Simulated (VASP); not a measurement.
## SbSe5: single point with PBE

The system is SbSe5.

```
Sb Se
1.0
     3.79648   -2.80272    0.00000
     3.79648    2.80272    0.00000
     0.00000    0.00000    9.25550
Sb Se
1 5
Cartesian
  0.0000 0.0000 4.6277
  3.7965 1.2583 6.8531
  3.7965 -1.2583 6.8531
  3.7965 1.2583 2.4024
  3.7965 -1.2583 2.4024
  3.7965 0.0000 0.0000
```

The cell was generated, and may not be a known phase.

```
Program             : VASP 6.6.1
Task                : single point
Functional          : PBE
Potentials or basis : VASP PAW PBE potentials, release 64 (Sb, Se)
Cutoff              : 500 eV
k mesh              : 4 × 4 × 2
Occupations         : gaussian, width 0.2 eV
Spin                : no spin polarisation
```

```
Pressure               : -0.1 GPa
Largest force          : 0.031 eV/Å
Band gap on the k mesh : zero (an odd number of electrons rules out a gap without spin polarisation)
```

Forces in eV/Å, atoms in the order of the input:
```
Sb   0.000  0.000  0.000
Se   0.000  0.031  0.002
Se   0.000 -0.031  0.002
Se   0.000  0.031 -0.002
Se   0.000 -0.031 -0.002
Se   0.000  0.000  0.000
```

Stress tensor (GPa, compression positive):
```
 0.34  0.00  0.00
 0.00 -0.22  0.00
 0.00  0.00 -0.29
```

Levels at points of the mesh, in eV from the Fermi level:
| k point | band 13 | band 14 | band 15 | band 16 | band 17 | band 18 | band 19 | band 20 | band 21 | band 22 |
| --- | --- | --- | --- | --- | --- | --- | --- | --- | --- | --- |
| (0.00, 0.00, 0.00) | -1.30 | -1.12 | -1.07 | -0.72 | -0.61 | -0.30 | -0.12 | 0.76 | 3.26 | 3.50 |
| (0.50, 0.00, 0.00) | -2.33 | -2.18 | -2.14 | -1.28 | -0.53 | -0.42 | -0.33 | 0.83 | 2.12 | 2.44 |
| (0.50, 0.50, 0.00) | -1.66 | -1.32 | -0.84 | -0.63 | -0.12 | 0.35 | 0.57 | 0.65 | 3.39 | 3.65 |
| (0.00, 0.00, 0.50) | -2.02 | -1.83 | -1.25 | -1.17 | -0.08 | 0.37 | 1.57 | 2.79 | 3.13 | 3.52 |
| (0.50, 0.00, 0.50) | -2.24 | -1.65 | -1.33 | -0.95 | -0.60 | -0.49 | -0.28 | 0.19 | 0.23 | 0.95 |
| (0.50, 0.50, 0.50) | -3.20 | -2.77 | -0.94 | -0.39 | 0.60 | 0.62 | 1.38 | 2.57 | 2.93 | 3.32 |

Run time: 78 s on 1 thread of Intel(R) Xeon(R) Processor (Emerald Rapids) (shared host), peak memory 0.3 GiB.

Caveat: spin-orbit coupling is left out, which moves the levels of the heavy elements; an odd number of electrons without spin polarisation forces a metal; a magnetic or distorted state may lie lower.
